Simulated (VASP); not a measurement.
# Cr (Cmce) in VASP: single point with r2SCAN

Aim: the single point of Cr with r2SCAN.

All numbers are computed with VASP 6.6.1; they aren't measurements. Logs are shortened: lines on timing, memory, paths and dates and some standing lists are left out, and cuts for length are marked.

**1. The cell of the first run**

The structure is orthorhombic, space group Cmce (No. 64). Conventional cell: a = 3.970 Å, b = 6.719 Å, c = 3.965 Å, α = 90.00°, β = 90.00°, γ = 90.00°. Within 2.8 Å of Cr (site symmetry m) lie 7 Cr at 2.14 to 2.46 Å.

**2. Single point, r2SCAN**

POSCAR

```
Cr
1.0
    1.9849710000      3.3596890000      0.0000000000
    1.9849710000     -3.3596890000      0.0000000000
    0.0000000000      0.0000000000     -3.9646690000
Cr
4
Direct
    0.1525000000      0.8475000000      0.9215000000
    0.3475000000      0.6525000000      0.4215000000
    0.8475000000      0.1525000000      0.0785000000
    0.6525000000      0.3475000000      0.5785000000
```

INCAR.step1

```
SYSTEM = Cr
PREC = Accurate
ENCUT = 520
ISMEAR = 0
SIGMA = 0.0765
LREAL = .False.
LASPH = .True.
NELM = 100
NBANDS = 32
GGA = PE
ALGO = Normal
EDIFF = 1E-4
LWAVE = .True.
LCHARG = .False.
```

INCAR.step2

```
SYSTEM = Cr
PREC = Accurate
ENCUT = 520
EDIFF = 1E-7
ISMEAR = 0
SIGMA = 0.0765
LREAL = .False.
LASPH = .True.
NELM = 100
ALGO = Normal
ISIF = 2
LWAVE = .False.
LCHARG = .True.
METAGGA = R2SCAN
LMIXTAU = .True.
LELF = .True.
LVHAR = .True.
NBANDS = 32
ISTART = 1
```

KPOINTS

```
Automatic mesh
0
Gamma
  10 10 8
  0 0 0
```

Potentials or basis: VASP PAW PBE potentials, release 64 (Cr_pv).

Started as:

```sh
$ cat potpaw_PBE.64/Cr_pv/POTCAR > POTCAR
$ cp INCAR.step1 INCAR
$ mpirun -np 1 vasp_std > vasp.out
$ cp INCAR.step2 INCAR
$ mpirun -np 1 vasp_std > vasp.out
```

OUTCAR:

```text
SYSTEM = Cr
   PREC = Accurate
   ENCUT = 520
   EDIFF = 1E-7
   ISMEAR = 0
   LREAL = .False.
   LASPH = .True.
   NELM = 100
   ISIF = 2
   METAGGA = R2SCAN
   ISTART = 1

 ion  position               nearest neighbor table
   1  0.153  0.847  0.922-   3 2.14   2 2.38   2 2.38   4 2.41   4 2.41   3 2.46   3 2.46
   2  0.347  0.653  0.422-   4 2.14   1 2.38   1 2.38   3 2.41   3 2.41   4 2.46   4 2.46
   3  0.847  0.153  0.078-   1 2.14   4 2.38   4 2.38   2 2.41   2 2.41   1 2.46   1 2.46
   4  0.653  0.347  0.578-   2 2.14   3 2.38   3 2.38   1 2.41   1 2.41   2 2.46   2 2.46

  LATTYP: Found a base centered orthorhombic cell.
 ALAT       =     3.9699420000
 B/A-ratio  =     1.6925632667
 C/A-ratio  =     0.9986717690

  Lattice vectors:

 A1 = (   1.9849710000,   3.3596890000,   0.0000000000)
 A2 = (   1.9849710000,  -3.3596890000,   0.0000000000)
 A3 = (   0.0000000000,   0.0000000000,  -3.9646690000)

Analysis of symmetry for initial positions (statically):
=====================================================================
 Subroutine PRICEL returns:
 Original cell was already a primitive cell.

 Routine SETGRP: Setting up the symmetry group for a
 base centered orthorhombic supercell.

 Subroutine GETGRP returns: Found  8 space group operations
 (whereof  4 operations were pure point group operations)
 out of a pool of  8 trial point group operations.

The static configuration has the point symmetry C_2h.
 The point group associated with its full space group is D_2h.

Analysis of symmetry for dynamics (positions and initial velocities):
=====================================================================
 Subroutine PRICEL returns:
 Original cell was already a primitive cell.

 Routine SETGRP: Setting up the symmetry group for a
 base centered orthorhombic supercell.

 Subroutine GETGRP returns: Found  8 space group operations
 (whereof  4 operations were pure point group operations)
 out of a pool of  8 trial point group operations.

The dynamic configuration has the point symmetry C_2h.
 The point group associated with its full space group is D_2h.

 Subroutine INISYM returns: Found  8 space group operations
 (whereof  4 operations are pure point group operations),
 and found     1 'primitive' translations

----------------------------------------------------------------------------------------

                                     Primitive cell

  volume of cell :      52.8798

  direct lattice vectors                    reciprocal lattice vectors
     1.984971000  3.359689000  0.000000000     0.251892849  0.148823299  0.000000000
     1.984971000 -3.359689000  0.000000000     0.251892849 -0.148823299  0.000000000
     0.000000000  0.000000000 -3.964669000     0.000000000  0.000000000 -0.252227866

  length of vectors
     3.902258327  3.902258327  3.964669000     0.292572011  0.292572011  0.252227866

  position of ions in fractional coordinates (direct lattice)
     0.152500000  0.847500000  0.921500000
     0.347500000  0.652500000  0.421500000
     0.847500000  0.152500000  0.078500000
     0.652500000  0.347500000  0.578500000

  ion indices of the primitive-cell ions
   primitive index   ion index
                 1           1
                 2           2
                 3           3
                 4           4

----------------------------------------------------------------------------------------

 KPOINTS: Automatic mesh

Automatic generation of k-mesh.
 Grid dimensions read from file:
 generate k-points for:   10   10    8

 Generating k-lattice:

  Cartesian coordinates                     Fractional coordinates (reciprocal lattice)
     0.025189285  0.014882330  0.000000000     0.100000000 -0.000000000  0.000000000
     0.025189285 -0.014882330  0.000000000    -0.000000000  0.100000000  0.000000000
     0.000000000  0.000000000 -0.031528483     0.000000000  0.000000000  0.125000000

  Length of vectors
     0.029257201  0.029257201  0.031528483

  Shift w.r.t. Gamma in fractional coordinates (k-lattice)
     0.000000000  0.000000000  0.000000000

 Subroutine IBZKPT returns following result:
 ===========================================

 Found    155 irreducible k-points:

 Following reciprocal coordinates:
            Coordinates               Weight
  0.000000  0.000000  0.000000      1.000000
  0.100000 -0.000000  0.000000      4.000000
  0.200000 -0.000000  0.000000      4.000000
  0.300000  0.000000  0.000000      4.000000
  0.400000 -0.000000  0.000000      4.000000
  0.500000 -0.000000  0.000000      2.000000
[... 16 lines left out ...]
  0.300000  0.300000  0.000000      2.000000
  0.400000  0.300000  0.000000      4.000000
 [... further k-points ...]
   k-points           NKPTS =    155   k-points in BZ     NKDIM =    155   number of bands    NBANDS=     32
   number of dos      NEDOS =    301   number of ions     NIONS =      4
   total plane-waves  NPLWV =  27000
   dimension x,y,z NGX =    30 NGY =   30 NGZ =   30
   dimension x,y,z NGXF=    60 NGYF=   60 NGZF=   60
   ions per type =               4
   NGX,Y,Z   is equivalent  to a cutoff of  12.78, 12.78, 12.58 a.u.
   NGXF,Y,Z  is equivalent  to a cutoff of  25.56, 25.56, 25.16 a.u.
 SYSTEM =  Cr
   PREC   = accura    normal or accurate (medium, high low for compatibility)
   ISTART =      1    job   : 0-new  1-cont  2-samecut
   ICHARG =      0    charge: 1-file 2-atom 10-const
   ISPIN  =      1    spin polarized calculation?
   LNONCOLLINEAR =      F non collinear calculations
   LSORBIT =      F    spin-orbit coupling
   LASPH  =      T    aspherical Exc in radial PAW
   ENCUT  =  520.0 eV  38.22 Ry    6.18 a.u.   7.26  7.26  7.37*2*pi/ulx,y,z
   NELM   =    100;   NELMIN=  2; NELMDL=  0     # of ELM steps
   EDIFF  = 0.1E-06   stopping-criterion for ELM
   LREAL  =      F    real-space projection
   EDIFFG = 0.1E-05   stopping-criterion for IOM
   NSW    =      0    number of steps for IOM
   IBRION =     -1    ionic relax: 0-MD 1-quasi-New 2-CG
   NFREE  =      0    steps in history (QN), initial steepest desc. (CG)
   ISIF   =      2    stress and relaxation
   ISYM   =      2    0-nonsym 1-usesym 2-fastsym
   POTIM  = 0.5000    time-step for ionic-motion
   TEBEG  =    0.0;   TEEND  =   0.0 temperature during run
   PSTRESS=    0.0 pullay stress
   NELECT =      48.0000    total number of electrons
   NUPDOWN=      -1.0000    fix difference up-down
   EMIN   =  10.00;   EMAX   =-10.00  energy-range for DOS
   EFERMI =   0.00;   METHOD = LEGACY
   ISMEAR =     0;   SIGMA  =   0.08  broadening in eV -4-tet -1-fermi 0-gaus
   EFERMI_NEDOS =   21; number of points for ismear=-14 and -15
   IALGO  =     38    algorithm
   IMIX   =      4    mixing-type and parameters
     AMIX     =   0.40;   BMIX     =  1.00
     AMIX_MAG =   1.60;   BMIX_MAG =  1.00
  volume/ion in A,a.u.               =      13.22        89.21
  Fermi-wavevector in a.u.,A,eV,Ry     =   1.585107  2.995417 34.185501  2.512563
  Thomas-Fermi vector in A             =   2.684622
   LORBIT       =      0    0 simple, 1 ext, 2 COOP (PROOUT), +10 PAW based schemes
   METAGGA = R2SCAN    functional components
   LHFCALC =     F    Hartree Fock is set to
   AEXX    =    0.0000 exact exchange contribution
   IVDW    =     0    specifies the selected vdW correction
   LEPSILON=     F    determine dielectric tensor
   LRPA    =     F    only Hartree local field effects (RPA)
 non-spin polarized calculation
 Gauss-broadening in eV      SIGMA  =   0.08
  energy-cutoff  :      520.00
  volume of cell :       52.88
 maximum number of plane-waves:      1465
 NGX is ok and might be reduce to    30

 number of electron      47.9999991 magnetization

 Free energy of the ion-electron system (eV)
  ---------------------------------------------------
  ext. energy  EPLUGINS =         0.00000000
  ---------------------------------------------------
  free energy    TOTEN  =       -54.76076591 eV

  energy without entropy =      -54.75122262  energy(sigma->0) =      -54.75599427

 E-fermi :   8.9823     XC(G=0): -13.8034

 val. band max:        8.9767210439   @ k =   0.1000   0.1000   0.0000
 cond. band min:       8.9831121774   @ k =  -0.4000   0.2000   0.1250
 fundamental gap:      0.0063911335
 Fermi energy:         8.9823231807

 k-point     1 :       0.0000    0.0000    0.0000
  band No.  band energies     occupation
      1     -36.0398      2.00000
      2     -35.7875      2.00000
      3     -35.7781      2.00000
      4     -35.7597      2.00000
      5     -35.4519      2.00000
      6     -35.4134      2.00000
[... 24 lines left out ...]
     31      11.7107      0.00000
     32      11.9852      0.00000

 k-point     2 :       0.1000   -0.0000    0.0000
  band No.  band energies     occupation
      1     -36.0355      2.00000
      2     -35.7796      2.00000
      3     -35.7789      2.00000
      4     -35.7598      2.00000
      5     -35.5335      2.00000
      6     -35.3293      2.00000
[... 24 lines left out ...]
     31      11.6804      0.00000
     32      11.8636      0.00000

 k-point     3 :       0.2000   -0.0000    0.0000
  band No.  band energies     occupation
      1     -36.0222      2.00000
      2     -35.7946      2.00000
      3     -35.7837      2.00000
      4     -35.7206      2.00000
      5     -35.6187      2.00000
      6     -35.2351      2.00000
[... 24 lines left out ...]
     31      11.4553      0.00000
     32      11.7493      0.00000

 k-point     4 :       0.3000    0.0000    0.0000
  band No.  band energies     occupation
      1     -35.9986      2.00000
      2     -35.8284      2.00000
      3     -35.7877      2.00000
      4     -35.7077      2.00000
      5     -35.6268      2.00000
      6     -35.2197      2.00000
[... 654 lines left out ...]
     31      11.5646      0.00000
     32      12.0217      0.00000

 k-point    23 :       0.3000    0.3000    0.0000
  band No.  band energies     occupation
      1     -35.9806      2.00000
      2     -35.8526      2.00000
      3     -35.7870      2.00000
      4     -35.7235      2.00000
      5     -35.5381      2.00000
      6     -35.2783      2.00000
[... 24 lines left out ...]
     31      11.6934      0.00000
     32      11.8931      0.00000

 k-point    24 :       0.4000    0.3000    0.0000
  band No.  band energies     occupation
      1     -35.9639      2.00000
      2     -35.8835      2.00000
      3     -35.7340      2.00000
      4     -35.6786      2.00000
      5     -35.6481      2.00000
      6     -35.2617      2.00000
[... 24 lines left out ...]
     31      11.6262      0.00000
     32      11.7282      0.00000

 [... further k-points ...]

------------------------ aborting loop because EDIFF is reached ----------------------------------------

  FORCE on cell =-STRESS in cart. coord.  units (eV):
  Direction    XX          YY          ZZ          XY          YZ          ZX
  --------------------------------------------------------------------------------------
  -------------------------------------------------------------------------------------
  Total       -0.1421210      4.4817813     -1.6798347      0.0000000      0.0000000      0.0000000
  in kB       -4.3060448    135.7910251    -50.8963872      0.0000000      0.0000000      0.0000000
  external PRESSURE =      26.8628644 kB  Pullay stress =       0.0000000 kB

 VOLUME and BASIS-vectors are now :
 -----------------------------------------------------------------------------
  energy-cutoff  :      520.00
  volume of cell :       52.88
      direct lattice vectors                 reciprocal lattice vectors
     1.984971000  3.359689000  0.000000000     0.251892849  0.148823299  0.000000000
     1.984971000 -3.359689000  0.000000000     0.251892849 -0.148823299  0.000000000
     0.000000000  0.000000000 -3.964669000     0.000000000  0.000000000 -0.252227866

 POSITION                                       TOTAL-FORCE (eV/Angst)
 -----------------------------------------------------------------------------------
      1.98497     -2.33498     -3.65344         0.000000      0.832977     -0.454867
      1.98497     -1.02471     -1.67111         0.000000     -0.832977     -0.454867
      1.98497      2.33498     -0.31123         0.000000     -0.832977      0.454867
      1.98497      1.02471     -2.29356         0.000000      0.832977      0.454867
 -----------------------------------------------------------------------------------
    total drift:                               -0.000000     -0.000000      0.000000

  FREE ENERGIE OF THE ION-ELECTRON SYSTEM (eV)
  ---------------------------------------------------
  free  energy   TOTEN  =       -54.7607659072 eV

  energy  without entropy=      -54.7512226234  energy(sigma->0) =      -54.75599427
```

Run time: 26 min. Hardware: 1 thread of Intel Xeon Platinum 8259CL at 2.50GHz (Skylake/Cascade Lake), shared host; peak memory 0.3 GiB.

What came out:

```
Free energy            : -54.7608 eV
Pressure               : 2.7 GPa
Largest force          : 0.949 eV/Å
Band gap on the k mesh : zero (bands 24 and 25 overlap by 0.72 eV)
```

Forces in eV/Å, atoms in the order of the input:
```
Cr   0.000  0.833 -0.455
Cr   0.000 -0.833 -0.455
Cr   0.000 -0.833  0.455
Cr   0.000  0.833  0.455
```

Stress tensor (GPa, compression positive):
```
-0.43  0.00  0.00
 0.00 13.58  0.00
 0.00  0.00 -5.09
```

Levels at points of the mesh, in eV from the Fermi level:
| k point | band 21 | band 22 | band 23 | band 24 | band 25 | band 26 | band 27 | band 28 |
| --- | --- | --- | --- | --- | --- | --- | --- | --- |
| (0.00, 0.00, 0.00) | -1.39 | -1.38 | -0.16 | 0.11 | 0.23 | 0.57 | 0.57 | 0.87 |
| (0.50, 0.00, 0.00) | -1.74 | -1.74 | -0.32 | -0.32 | 0.48 | 0.48 | 1.47 | 1.47 |
| (0.50, 0.50, 0.00) | -1.06 | -0.58 | -0.45 | 0.34 | 0.38 | 1.04 | 1.21 | 1.76 |
| (0.00, 0.00, 0.50) | -0.95 | -0.95 | -0.05 | -0.05 | 0.15 | 0.15 | 0.56 | 0.56 |
| (0.50, 0.00, 0.50) | -1.03 | -1.03 | -0.76 | -0.76 | 0.92 | 0.92 | 1.43 | 1.43 |
| (0.50, 0.50, 0.50) | -1.26 | -1.26 | -1.26 | -1.26 | 0.64 | 0.64 | 1.06 | 1.06 |

Caveat: the stress differs along the axes, from -5 to 14 GPa; the PAW data sets were made with another functional, which shifts forces and pressure a little; the run has no spin polarisation. Spin polarisation is off, so any magnetic state and its effect on volume and gap are missing.
